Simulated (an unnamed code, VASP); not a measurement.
# One calculation of Ga4AsP3, two programs

```xyz
8
Lattice="3.9485 0.0000 0.0000 0.0000 3.9485 0.0000 0.0000 0.0000 11.0448" Properties=species:S:1:pos:R:3 pbc="T T T"
Ga    1.9743    0.0000    6.9761
Ga    0.0000    1.9743    9.6883
Ga    1.9743    0.0000    1.3565
Ga    0.0000    1.9743    4.0687
P     0.0000    0.0000    0.0000
P     1.9743    1.9743    2.7143
P     1.9743    1.9743    8.3305
As    0.0000    0.0000    5.5224
```

Alike in both runs: functional PBE; k mesh 4 × 4 × 2; occupations gaussian, width 0.1 eV; no spin polarisation.

The unnamed code relaxed the structure, and its values are those at the end. VASP's run is a single point on that final structure, the one shown.

|  | VASP | unnamed code |
| --- | --- | --- |
| version | VASP 6.6.1 | unnamed code |
| potentials or method | VASP PAW PBE potentials, release 64 (Ga_d, P, As) | scalar-relativistic, plane waves, PAW |
| plane-wave cutoff (eV) | 520 | 420 |
| valence electrons in the cell | 72 | 82 |

VASP gave:

* gap on the k mesh at the Fermi level (eV): 1.17
* least direct gap on the mesh (eV): 1.17
* pressure (GPa): 0.2
* rms of the force components (eV/Å): 0.015

**Question.** Which values does the unnamed code return?

**Answer.** gap on the k mesh at the Fermi level (eV): 1.17; least direct gap on the mesh (eV): 1.17; pressure (GPa): 0.1; rms of the force components (eV/Å): 0.011.

VASP's potentials hold 72 valence electrons a cell and the unnamed code's 82, so a difference there can come from the potentials and not from the codes.

How long it took:

- unnamed code: 19 s of wall time on 1 thread of an Intel Xeon 6975P-C (Granite Rapids), started by `dft run input.yaml --threads 1 --pin off --max-ram 2560MiB --backend cpu --events-out ev --progress --plain --runs-dir out`.

Each run was timed once on a shared host, so it is rough. The unnamed code's time covers its whole relaxation, of 4 steps. The unnamed code was a development build. These times show the scale of the cost.
